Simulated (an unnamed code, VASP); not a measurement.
Two plane-wave programs on Si2Mo

```
Si Mo
1.0
    -1.60849    1.60849    3.93661
     1.60849   -1.60849    3.93661
     1.60849    1.60849   -3.93661
Si Mo
2 1
Direct
  0.33510 0.28505 0.94995
  0.66490 0.61486 0.94995
  0.00000 0.02930 0.02930
```

Change from the starting cell: mode 4 frozen in at -0.161 Å and mode 7 at +0.000 Å (largest displacements).

Alike in both runs: task single point; functional PBE; k mesh 18 × 18 × 18; occupations gaussian, width 0.15 eV; no spin polarisation.

|  | VASP | unnamed code |
| --- | --- | --- |
| version | VASP 6.6.1 | unnamed code |
| potentials or method | VASP PAW PBE potentials, release 64 (Si, Mo_sv) | scalar-relativistic, plane waves, PAW |
| plane-wave cutoff (eV) | 520 | 420 |
| valence electrons in the cell | 22 | 22 |

VASP gave:

| Quantity | Value |
| --- | --- |
| gap on the k mesh at the Fermi level (eV) | none |
| pressure (GPa) | 4.5 |
| traceless stress, the component that is largest in VASP (GPa) | 2.32 |
| rms of the force components (eV/Å) | 0.994 |

Question: Estimate the unnamed code's values.

Answer: gap on the k mesh at the Fermi level (eV): none; pressure (GPa): 4.4; traceless stress, the component that is largest in VASP (GPa): 2.30; rms of the force components (eV/Å): 0.990.

Atom by atom the forces differ by 0.005 eV/Å (rms over components). A gap of «none» marks a metal or a gap that the smearing closes.

Cost of the runs:

|  | VASP | unnamed code |
| --- | --- | --- |
| wall time | not given | 25 s |
| run on | 1 core | 2 threads |
| processor | Intel Xeon 6975P-C (Granite Rapids) | Arm Neoverse V2 |
| launch command | `mpirun -np 1 vasp_std > vasp.out` | `dft run input.yaml --threads 2 --pin off --max-ram 4096MiB --backend cpu --events-out ev --progress --plain --runs-dir out` |

Each time is that of a single run on a host shared with other jobs, which can slow it. A run may also have computed things that aren't shown. The unnamed code was a development build. These times show the scale of the cost.
